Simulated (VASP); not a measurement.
# MnO2 (P-3m1) in VASP: settings compared

MnO2 is run at these levels: PBEsol, PBE+D4; tasks: single point, relaxation of cell and atoms.

Program: VASP 6.6.1. These are calculated values, not measurements. Logs are shortened: lines on timing, memory, paths and dates and some standing lists are left out, and cuts for length are marked.

## Step 1: The cell of the first run

It takes space group P-3m1 (No. 164, trigonal). The conventional cell has a = 2.857 Å, b = 2.857 Å, c = 4.601 Å, α = 90.00°, β = 90.00°, γ = 120.00°. Mn (site symmetry -3m) has 6 O at 1.90 Å within 2.5 Å. Within 2.6 Å of O (site symmetry 3m) lie 3 Mn at 1.90 Å and 3 O at 2.51 Å.

## Step 2: Single point, PBEsol

The input, INCAR:

```
SYSTEM = MnO2
ALGO = Normal
EDIFF = 1E-7
ENCUT = 520
GGA = PS
ISIF = 2
ISMEAR = -1
LASPH = .TRUE.
LCHARG = .FALSE.
LREAL = .FALSE.
LWAVE = .FALSE.
NBANDS = 20
NELM = 100
PREC = Accurate
SIGMA = 0.05
```

The input, KPOINTS:

```
k-points
0
G
  11 11 6
  0 0 0
```

The input, POSCAR:

```
MnO2
1.0
    2.8565781804      0.0000000000      0.0000000000
   -1.4282890902      2.4738692722      0.0000000000
    0.0000000000      0.0000000000      4.6013740589
Mn O
1 2
Direct
    0.0000000000      0.0000000000      0.5000000000
    0.3333333333      0.6666666667      0.7062925700
    0.6666666667      0.3333333333      0.2937074300
```

Potentials or basis: VASP PAW PBE potentials, release 64 (Mn_pv, O).

Run with:

```console
cat potpaw_PBE.64/Mn_pv/POTCAR potpaw_PBE.64/O/POTCAR > POTCAR
mpirun -np 1 vasp_std > vasp.out
```

OUTCAR:

```text
SYSTEM = MnO2
   EDIFF = 1E-7
   ENCUT = 520
   GGA = PS
   ISIF = 2
   ISMEAR = -1
   LASPH = .TRUE.
   LREAL = .FALSE.
   NELM = 100
   PREC = Accurate

 ion  position               nearest neighbor table
   1  0.000  0.000  0.500-   2 1.90   3 1.90   3 1.90   2 1.90   3 1.90   2 1.90
   2  0.333  0.667  0.706-   1 1.90   1 1.90   1 1.90
   3  0.667  0.333  0.294-   1 1.90   1 1.90   1 1.90

  LATTYP: Found a hexagonal cell.
 ALAT       =     2.8565781804
 C/A-ratio  =     1.6107992739

  Lattice vectors:

 A1 = (   2.8565781804,   0.0000000000,   0.0000000000)
 A2 = (  -1.4282890902,   2.4738692722,   0.0000000000)
 A3 = (   0.0000000000,   0.0000000000,   4.6013740589)

Analysis of symmetry for initial positions (statically):
=====================================================================
 Subroutine PRICEL returns:
 Original cell was already a primitive cell.

 Routine SETGRP: Setting up the symmetry group for a
 hexagonal supercell.

 Subroutine GETGRP returns: Found 12 space group operations
 (whereof 12 operations were pure point group operations)
 out of a pool of 24 trial point group operations.

The static configuration has the point symmetry D_3d.

Analysis of symmetry for dynamics (positions and initial velocities):
=====================================================================
 Subroutine PRICEL returns:
 Original cell was already a primitive cell.

 Routine SETGRP: Setting up the symmetry group for a
 hexagonal supercell.

 Subroutine GETGRP returns: Found 12 space group operations
 (whereof 12 operations were pure point group operations)
 out of a pool of 24 trial point group operations.

The dynamic configuration has the point symmetry D_3d.

 Subroutine INISYM returns: Found 12 space group operations
 (whereof 12 operations are pure point group operations),
 and found     1 'primitive' translations

----------------------------------------------------------------------------------------

                                     Primitive cell

  volume of cell :      32.5170

  direct lattice vectors                    reciprocal lattice vectors
     2.856578180  0.000000000  0.000000000     0.350069187  0.202112539  0.000000000
    -1.428289090  2.473869272  0.000000000     0.000000000  0.404225078  0.000000000
     0.000000000  0.000000000  4.601374059     0.000000000  0.000000000  0.217326387

  length of vectors
     2.856578180  2.856578180  4.601374059     0.404225078  0.404225078  0.217326387

  position of ions in fractional coordinates (direct lattice)
     0.000000000  0.000000000  0.500000000
     0.333333333  0.666666667  0.706292570
     0.666666667  0.333333333  0.293707430

  ion indices of the primitive-cell ions
   primitive index   ion index
                 1           1
                 2           2
                 3           3

----------------------------------------------------------------------------------------

 KPOINTS: k-points

Automatic generation of k-mesh.
 Grid dimensions read from file:
 generate k-points for:   11   11    6

 Generating k-lattice:

  Cartesian coordinates                     Fractional coordinates (reciprocal lattice)
     0.031824472  0.018373867  0.000000000     0.090909091  0.000000000  0.000000000
     0.000000000  0.036747734  0.000000000     0.000000000  0.090909091  0.000000000
     0.000000000  0.000000000  0.036221065     0.000000000  0.000000000  0.166666667

  Length of vectors
     0.036747734  0.036747734  0.036221065

  Shift w.r.t. Gamma in fractional coordinates (k-lattice)
     0.000000000  0.000000000  0.000000000

 Subroutine IBZKPT returns following result:
 ===========================================

 Found     84 irreducible k-points:

 Following reciprocal coordinates:
            Coordinates               Weight
  0.000000  0.000000  0.000000      1.000000
  0.090909  0.000000  0.000000      6.000000
  0.181818  0.000000  0.000000      6.000000
  0.272727  0.000000  0.000000      6.000000
  0.363636  0.000000  0.000000      6.000000
  0.454545  0.000000  0.000000      6.000000
[... 16 lines left out ...]
  0.000000  0.272727  0.166667      6.000000
  0.363636  0.000000  0.166667      6.000000
 [... further k-points ...]
   k-points           NKPTS =     84   k-points in BZ     NKDIM =     84   number of bands    NBANDS=     20
   number of dos      NEDOS =    301   number of ions     NIONS =      3
   total plane-waves  NPLWV =  20736
   dimension x,y,z NGX =    24 NGY =   24 NGZ =   36
   dimension x,y,z NGXF=    48 NGYF=   48 NGZF=   72
   ions per type =               1   2
   NGX,Y,Z   is equivalent  to a cutoff of  13.97, 13.97, 13.01 a.u.
   NGXF,Y,Z  is equivalent  to a cutoff of  27.93, 27.93, 26.01 a.u.
 SYSTEM =  MnO2
   PREC   = accura    normal or accurate (medium, high low for compatibility)
   ISTART =      0    job   : 0-new  1-cont  2-samecut
   ICHARG =      2    charge: 1-file 2-atom 10-const
   ISPIN  =      1    spin polarized calculation?
   LNONCOLLINEAR =      F non collinear calculations
   LSORBIT =      F    spin-orbit coupling
   LASPH  =      T    aspherical Exc in radial PAW
   ENCUT  =  520.0 eV  38.22 Ry    6.18 a.u.   5.31  5.31  8.56*2*pi/ulx,y,z
   NELM   =    100;   NELMIN=  2; NELMDL= -5     # of ELM steps
   EDIFF  = 0.1E-06   stopping-criterion for ELM
   LREAL  =      F    real-space projection
   EDIFFG = 0.1E-05   stopping-criterion for IOM
   NSW    =      0    number of steps for IOM
   IBRION =     -1    ionic relax: 0-MD 1-quasi-New 2-CG
   NFREE  =      0    steps in history (QN), initial steepest desc. (CG)
   ISIF   =      2    stress and relaxation
   ISYM   =      2    0-nonsym 1-usesym 2-fastsym
   POTIM  = 0.5000    time-step for ionic-motion
   TEBEG  =    0.0;   TEEND  =   0.0 temperature during run
   PSTRESS=    0.0 pullay stress
   NELECT =      25.0000    total number of electrons
   NUPDOWN=      -1.0000    fix difference up-down
   EMIN   =  10.00;   EMAX   =-10.00  energy-range for DOS
   EFERMI =   0.00;   METHOD = LEGACY
   ISMEAR =    -1;   SIGMA  =   0.05  broadening in eV -4-tet -1-fermi 0-gaus
   EFERMI_NEDOS =   21; number of points for ismear=-14 and -15
   IALGO  =     38    algorithm
   IMIX   =      4    mixing-type and parameters
     AMIX     =   0.40;   BMIX     =  1.00
     AMIX_MAG =   1.60;   BMIX_MAG =  1.00
  volume/ion in A,a.u.               =      10.84        73.15
  Fermi-wavevector in a.u.,A,eV,Ry     =   1.499747  2.834111 30.602787  2.249241
  Thomas-Fermi vector in A             =   2.611337
   LORBIT       =      0    0 simple, 1 ext, 2 COOP (PROOUT), +10 PAW based schemes
   GGA     = PS    functional components
   LHFCALC =     F    Hartree Fock is set to
   AEXX    =    0.0000 exact exchange contribution
   IVDW    =     0    specifies the selected vdW correction
   LEPSILON=     F    determine dielectric tensor
   LRPA    =     F    only Hartree local field effects (RPA)
 non-spin polarized calculation
  energy-cutoff  :      520.00
  volume of cell :       32.52
 maximum number of plane-waves:       890
 NGX is ok and might be reduce to    24
   NGX = 11   NGY = 11   NGZ = 17

 number of electron      24.9999997 magnetization

 Free energy of the ion-electron system (eV)
  ---------------------------------------------------
  ext. energy  EPLUGINS =         0.00000000
  ---------------------------------------------------
  free energy    TOTEN  =       -23.98912479 eV

  energy without entropy =      -23.94788583  energy(sigma->0) =      -23.96850531

 E-fermi :   3.3698     XC(G=0): -11.0852

 val. band max:        3.3688964614   @ k =   0.3636   0.1818   0.0000
 cond. band min:       3.3711969691   @ k =  -0.1818  -0.4545   0.1667
 fundamental gap:      0.0023005077
 Fermi energy:         3.3697894265

 k-point     1 :       0.0000    0.0000    0.0000
  band No.  band energies     occupation
      1     -45.3036      2.00000
      2     -45.3035      2.00000
      3     -45.1288      2.00000
      4     -16.5233      2.00000
      5     -14.2262      2.00000
      6      -2.8562      2.00000
[... 12 lines left out ...]
     19      17.9360      0.00000
     20      22.9905      0.00000

 k-point     2 :       0.0909    0.0000    0.0000
  band No.  band energies     occupation
      1     -45.3181      2.00000
      2     -45.3068      2.00000
      3     -45.1264      2.00000
      4     -16.4164      2.00000
      5     -14.2568      2.00000
      6      -2.7266      2.00000
[... 12 lines left out ...]
     19      17.9727      0.00000
     20      21.9805      0.00000

 k-point     3 :       0.1818    0.0000    0.0000
  band No.  band energies     occupation
      1     -45.3568      2.00000
      2     -45.3154      2.00000
      3     -45.1197      2.00000
      4     -16.1184      2.00000
      5     -14.3388      2.00000
      6      -2.5025      2.00000
[... 12 lines left out ...]
     19      18.0537      0.00000
     20      20.2865      0.00000

 k-point     4 :       0.2727    0.0000    0.0000
  band No.  band energies     occupation
      1     -45.4072      2.00000
      2     -45.3267      2.00000
      3     -45.1109      2.00000
      4     -15.6987      2.00000
      5     -14.4524      2.00000
      6      -2.5802      2.00000
[... 12 lines left out ...]
     19      17.9103      0.00000
     20      19.0332      0.00000

 k-point     5 :       0.3636    0.0000    0.0000
  band No.  band energies     occupation
      1     -45.4532      2.00000
      2     -45.3370      2.00000
      3     -45.1029      2.00000
      4     -15.2677      2.00000
      5     -14.5726      2.00000
      6      -2.9613      2.00000
[... 12 lines left out ...]
     19      17.2441      0.00000
     20      18.8547      0.00000
[... 353 lines left out ...]
      6      -2.6592      2.00000
[... 12 lines left out ...]
     19      17.8504      0.00000
     20      20.4176      0.00000

 k-point    22 :       0.2727    0.0000    0.1667
  band No.  band energies     occupation
      1     -45.4072      2.00000
      2     -45.3267      2.00000
      3     -45.1110      2.00000
      4     -15.6691      2.00000
      5     -14.4903      2.00000
      6      -2.6292      2.00000
[... 12 lines left out ...]
     19      18.4877      0.00000
     20      18.8879      0.00000

 k-point    23 :       0.0000    0.2727    0.1667
  band No.  band energies     occupation
      1     -45.4072      2.00000
      2     -45.3267      2.00000
      3     -45.1110      2.00000
      4     -15.6832      2.00000
      5     -14.4696      2.00000
      6      -2.7380      2.00000
[... 12 lines left out ...]
     19      17.8086      0.00000
     20      19.2481      0.00000

 k-point    24 :       0.3636    0.0000    0.1667
  band No.  band energies     occupation
      1     -45.4532      2.00000
      2     -45.3370      2.00000
      3     -45.1029      2.00000
      4     -15.2363      2.00000
      5     -14.6078      2.00000
      6      -3.0002      2.00000
[... 12 lines left out ...]
     19      17.6190      0.00000
     20      19.2236      0.00000

 [... further k-points ...]

------------------------ aborting loop because EDIFF is reached ----------------------------------------

  FORCE on cell =-STRESS in cart. coord.  units (eV):
  Direction    XX          YY          ZZ          XY          YZ          ZX
  --------------------------------------------------------------------------------------
  -------------------------------------------------------------------------------------
  Total       -3.0131192     -3.0131192     -0.8220536     -0.0000000      0.0000000      0.0000000
  in kB     -148.4624061   -148.4624062    -40.5042232     -0.0000000      0.0000000      0.0000000
  external PRESSURE =    -112.4763452 kB  Pullay stress =       0.0000000 kB

 VOLUME and BASIS-vectors are now :
 -----------------------------------------------------------------------------
  energy-cutoff  :      520.00
  volume of cell :       32.52
      direct lattice vectors                 reciprocal lattice vectors
     2.856578180  0.000000000  0.000000000     0.350069187  0.202112539  0.000000000
    -1.428289090  2.473869272  0.000000000     0.000000000  0.404225078  0.000000000
     0.000000000  0.000000000  4.601374059     0.000000000  0.000000000  0.217326387

 POSITION                                       TOTAL-FORCE (eV/Angst)
 -----------------------------------------------------------------------------------
      0.00000      0.00000      2.30069         0.000000      0.000000      0.000000
     -0.00000      1.64925      3.24992        -0.000000     -0.000000     -0.460190
      1.42829      0.82462      1.35146        -0.000000      0.000000      0.460190
 -----------------------------------------------------------------------------------
    total drift:                               -0.000000      0.000000      0.000000

  FREE ENERGIE OF THE ION-ELECTRON SYSTEM (eV)
  ---------------------------------------------------
  free  energy   TOTEN  =       -23.9891247931 eV

  energy  without entropy=      -23.9478858349  energy(sigma->0) =      -23.96850531
```

Wall time 73 s (1 thread of Intel Xeon 8259CL, shared host); peak memory 0.19 GiB.

What came out:

| Property | Result |
| --- | --- |
| Free energy | -23.9891 eV |
| Pressure | -11.2 GPa |
| Largest force | 0.460 eV/Å |
| Band gap on the k mesh | zero (an odd number of electrons rules out a gap without spin polarisation) |

Forces in eV/Å, atoms in the order of the input:
```
Mn   0.000  0.000  0.000
O    0.000  0.000 -0.460
O    0.000  0.000  0.460
```

Levels at points of the mesh, in eV from the Fermi level:
```csv
k point,band 9,band 10,band 11,band 12,band 13,band 14,band 15,band 16,band 17,band 18
"(0.00, 0.00, 0.00)",-1.81,-1.81,-1.58,-0.85,-0.85,0.85,3.30,3.30,6.89,10.23
"(0.00, 0.00, 0.50)",-2.88,-1.85,-1.85,-0.86,-0.86,1.03,3.35,3.35,8.89,9.37
```

Caveat: the stress differs along the axes, from -15 to -4 GPa; the PAW data sets were made with another functional, which shifts forces and pressure a little; an odd number of electrons without spin polarisation forces a metal; a magnetic or distorted state may lie lower; the run has no spin polarisation; semilocal functionals often make such compounds metallic where correlation or magnetic order opens a gap, which also shifts bond lengths. With open d or f shells a metallic result of PBEsol can be an artefact of self-interaction; +U or a hybrid may open a gap.

## Step 3: Single point, PBEsol, collinear spin, ferromagnetic start

The input, INCAR:

```
ALGO     = Normal         # electronic algorithm
EDIFF    = 1E-7           # SCF threshold, eV
ENCUT    = 520            # plane-wave cutoff, eV
GGA      = PS             # functional
ISIF     = 2              # what is computed and relaxed
ISMEAR   = -1             # smearing method
ISPIN    = 2              # spin polarisation
LASPH    = True           # aspherical terms in the spheres
LCHARG   = False          # write CHGCAR
LMAXMIX  = 4              # l up to which the mixer works
LORBIT   = 11             # projections on sites
LREAL    = False          # projectors in reciprocal space
LWAVE    = False          # write WAVECAR
MAGMOM   = -2.09 0 0      # initial moments
NBANDS   = 24             # bands
NELM     = 150            # most SCF steps
PREC     = Accurate       # precision mode
SIGMA    = 0.05           # smearing width, eV
```

The input, KPOINTS:

```
k-points
0
Gamma
  11 11 6
```

POSCAR is that of step 2.

Potentials or basis: VASP PAW PBE potentials, release 64 (Mn_pv, O).

Run with:

```console
cat potpaw_PBE.64/Mn_pv/POTCAR potpaw_PBE.64/O/POTCAR > POTCAR
mpirun -np 1 vasp_std > vasp.out
```

OUTCAR:

```text
EDIFF = 1E-7
   ENCUT = 520
   GGA = PS
   ISIF = 2
   ISMEAR = -1
   ISPIN = 2
   LASPH = True
   LORBIT = 11
   LREAL = False
   NELM = 150
   PREC = Accurate

 ion  position               nearest neighbor table
   1  0.000  0.000  0.500-   2 1.90   3 1.90   3 1.90   2 1.90   3 1.90   2 1.90
   2  0.333  0.667  0.706-   1 1.90   1 1.90   1 1.90
   3  0.667  0.333  0.294-   1 1.90   1 1.90   1 1.90

  LATTYP: Found a hexagonal cell.
 ALAT       =     2.8565781804
 C/A-ratio  =     1.6107992739

  Lattice vectors:

 A1 = (   2.8565781804,   0.0000000000,   0.0000000000)
 A2 = (  -1.4282890902,   2.4738692722,   0.0000000000)
[... 1515 lines left out ...]
  energy-cutoff  :      520.00
  volume of cell :       32.52
      direct lattice vectors                 reciprocal lattice vectors
     2.856578180  0.000000000  0.000000000     0.350069187  0.202112539  0.000000000
    -1.428289090  2.473869272  0.000000000     0.000000000  0.404225078  0.000000000
     0.000000000  0.000000000  4.601374059     0.000000000  0.000000000  0.217326387

 POSITION                                       TOTAL-FORCE (eV/Angst)
 -----------------------------------------------------------------------------------
      0.00000      0.00000      2.30069        -0.000000      0.000000      0.000000
     -0.00000      1.64925      3.24992        -0.000000     -0.000000     -0.080850
      1.42829      0.82462      1.35146         0.000000      0.000000      0.080850
 -----------------------------------------------------------------------------------
    total drift:                               -0.000000      0.000000      0.000000

  FREE ENERGIE OF THE ION-ELECTRON SYSTEM (eV)
  ---------------------------------------------------
  free  energy   TOTEN  =       -25.0522684158 eV

  energy  without entropy=      -25.0522488387  energy(sigma->0) =      -25.05225863

 total charge

# of ion       s       p       d       tot
------------------------------------------
    1        0.361   6.476   4.936  11.773
    2        1.577   3.398   0.000   4.975
    3        1.577   3.398   0.000   4.975
--------------------------------------------------
tot          3.515  13.271   4.936  21.723

 magnetization (x)

# of ion       s       p       d       tot
------------------------------------------
    1       -0.030  -0.040  -2.765  -2.836
    2       -0.004  -0.038   0.000  -0.041
    3       -0.004  -0.038   0.000  -0.041
--------------------------------------------------
tot         -0.038  -0.115  -2.765  -2.919
```

stdout:

```text
POSCAR found type information on POSCAR MnO
 POSCAR found :  2 types and       3 ions
 scaLAPACK will be used
 -----------------------------------------------------------------------------
|                                                                             |
|                                                                             |
|     You enforced a specific xc type in the INCAR file but a different       |
|     I HOPE YOU KNOW WHAT YOU ARE DOING!                                     |
|                                                                             |
 -----------------------------------------------------------------------------

 LDA part: xc-table for (Slater+PW92), standard interpolation
 POSCAR, INCAR and KPOINTS ok, starting setup
 FFT: planning ... GRIDC
 FFT: planning ... GRID_SOFT
 FFT: planning ... GRID
 WAVECAR not read
 entering main loop
```

It took 3.7 min on 1 thread of Intel Xeon 8259CL, shared host; peak memory 0.23 GiB.

What came out:

```yaml
Free_energy: -25.0523 eV
Pressure: -1.2 GPa
Largest_force: 0.081 eV/Å
Band_gap_on_the_k_mesh: 0.70 eV (least direct gap 0.75 eV)
Net_moment: -3.00 μB per cell
Site_moments: Mn -2.84; O -0.04 μB
Valence_electrons_inside_the_program's_atomic_spheres: Mn 11.77; O 4.97
```

Forces on the atoms (eV/Å):
```
Mn   0.000  0.000  0.000
O    0.000  0.000 -0.081
O    0.000  0.000  0.081
```

Caveat: semilocal functionals underestimate gaps, and a narrow one can read as zero; the PAW data sets were made with another functional, which shifts forces and pressure a little; a cell with one magnetic atom can't hold antiferromagnetic order, which such compounds often take. A k mesh can miss the band edges.

[end of part 1 of 2]
